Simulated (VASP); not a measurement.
Here is a VASP 6.6.1 calculation.

File INCAR:

```
SYSTEM = Y4Sb2O
ALGO = Normal ; EDIFF = 1E-6
ENCUT = 520 ; GGA = PE
GGA_COMPAT = .FALSE. ; ISIF = 2
ISMEAR = -1 ; LASPH = .TRUE.
LCHARG = .FALSE. ; LREAL = .FALSE.
LWAVE = .FALSE. ; NBANDS = 39
NELM = 120 ; PREC = Accurate
SIGMA = 0.1
```

The input KPOINTS:

```
k-points
0
G
  4 3 2
  0 0 0
```

File POSCAR:

```
Y4Sb2O
1.0
   -0.0212090000      4.3580740000      0.1238670000
    4.6839590000     -0.0212090000      0.0232920000
    2.2906830000      1.9520290000     -7.9539300000
Y O Sb
4 1 2
Direct
    0.5077334354     -0.0075234234      0.9986693599
    0.9990319637      0.5070436713      0.9937488956
    0.3652241851      0.3013614739      0.3393661417
    0.6395589939      0.6673082262      0.6679339895
    0.4881794039      0.4961638133      1.0109748220
    0.1519469201      0.1243883700      0.7121232476
    0.8632139019      0.8194786170      0.2953143933
```

Potentials or basis: VASP PAW PBE potentials, release 64 (Y_sv, O, Sb).

Launch:

```sh
$ cat potpaw_PBE.64/Y_sv/POTCAR potpaw_PBE.64/O/POTCAR potpaw_PBE.64/Sb/POTCAR > POTCAR
$ mpirun -np 1 vasp_std > vasp.out
```

Task: Predict the pressure.

Result: 4.0 GPa.

Task: What does it give for the band gap on the k mesh?

Result: Zero (bands 30 and 31 overlap by 0.85 eV).

Stress tensor (GPa, compression positive):
```
 0.24  0.16 -0.62
 0.16  7.42 -1.58
-0.62 -1.58  4.27
```

Caveat: the k points lie up to 0.46 Å⁻¹ apart, too coarse for converged energies and pressures of a metal; spin-orbit coupling is left out, which moves the levels of the heavy elements.

The PBE single point behind this (7 atoms in its input) needed 61 s of wall time on one MPI rank of Intel Xeon 8481C. The host was shared with other jobs, which can slow a run.
